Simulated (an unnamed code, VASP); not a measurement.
Two plane-wave programs on AlH6

The input INCAR:

```
  PREC = Accurate
  ENCUT = 600
  EDIFF = 1E-7
  ISMEAR = 0
  SIGMA = 0.1
  LREAL = F
  LASPH = T
  NELM = 80
  ALGO = Normal
  ISIF = 3
  LWAVE = F
  LCHARG = F
  GGA = PE
  IBRION = 2
  NSW = 90
  EDIFFG = -0.04
```

File KPOINTS:

```
regular mesh
0
Gamma
  6 6 4
```

Contents of POSCAR:

```
AlH6
1.0
    3.8037012400      0.0000000000      0.0000000000
   -1.9018506200      3.2941019000      0.0000000000
    0.0000000000      0.0000000000      4.0907169600
Al H
1 6
Direct
    0.0000000000      0.0000000000      0.5000000000
    0.6352148200      0.0000000000      0.5000000000
    0.0000000000      0.6352148200      0.5000000000
    0.3647851800      0.3647851800      0.5000000000
    0.3647851800      0.0000000000      0.5000000000
    0.0000000000      0.3647851800      0.5000000000
    0.6352148200      0.6352148200      0.5000000000
```

Input for the unnamed code:

```yaml
crystal:
  lattice:
    - [3.80370124, 0.0, 0.0]
    - [-1.90185062, 3.2941019, 0.0]
    - [0.0, 0.0, 4.09071696]
  atoms:
    - { symbol: Al, position: [0.0, 0.0, 0.5] }
    - { symbol: H, position: [0.63521482, 0.0, 0.5] }
    - { symbol: H, position: [0.0, 0.63521482, 0.5] }
    - { symbol: H, position: [0.36478518, 0.36478518, 0.5] }
    - { symbol: H, position: [0.36478518, 0.0, 0.5] }
    - { symbol: H, position: [0.0, 0.36478518, 0.5] }
    - { symbol: H, position: [0.63521482, 0.63521482, 0.5] }
basis:
  ecutwfc: 420
kpoints:
  mp_grid: { grid: [6, 6, 4] }
hamiltonian:
  xc: pbe
scf:
  occupations: { method: gaussian, width: 0.1 }
  lower_state_search: "off"
output:
  forces: true
  stress: true
  eigenvalues: true
relax:
  adjacent_minimum: "off"
  f_tol: 0.04
  max_steps: 70
  cell: { stress_tol: 0.4 }
```

Alike in both runs: task relaxation of cell and atoms; functional PBE; k mesh 6 × 6 × 4; occupations gaussian, width 0.1 eV; no spin polarisation.

|  | VASP | unnamed code |
| --- | --- | --- |
| version | VASP 6.6.1 | unnamed code |
| potentials or method | VASP PAW PBE potentials, release 64 (Al, H), cutoff 600 eV | scalar-relativistic, plane waves, PAW |
| valence electrons in the cell | 9 | 9 |

```tsv
	VASP	unnamed code	unnamed code less VASP
gap on the k mesh at the Fermi level, each at its own relaxed structure (eV)	none	none	-
relaxed volume (Å³/atom)	10.01	12.32	+2.303
relaxed cell length with the largest relative difference (Å)	5.403	5.919	+0.5162
```

A gap of «none» marks a metal or a gap that the smearing closes. One of these differences is far larger than is usual between the two programs; its cause wasn't traced.

The k mesh is coarse, so the values compare programs but aren't converged. Noted on VASP's run: the volume moved by over 15 %.

Time and hardware:

- unnamed code: 20 s of wall time on 1 thread of an Intel Xeon at 2.7 GHz, started by `dft run input.yaml --threads 1 --pin off --max-ram 2560MiB --backend cpu --events-out ev --progress --plain --runs-dir out`.

Each time is that of a single run on a host shared with other jobs, which can slow it. The unnamed code's time covers its whole relaxation, of 21 steps. The unnamed code was a development build.
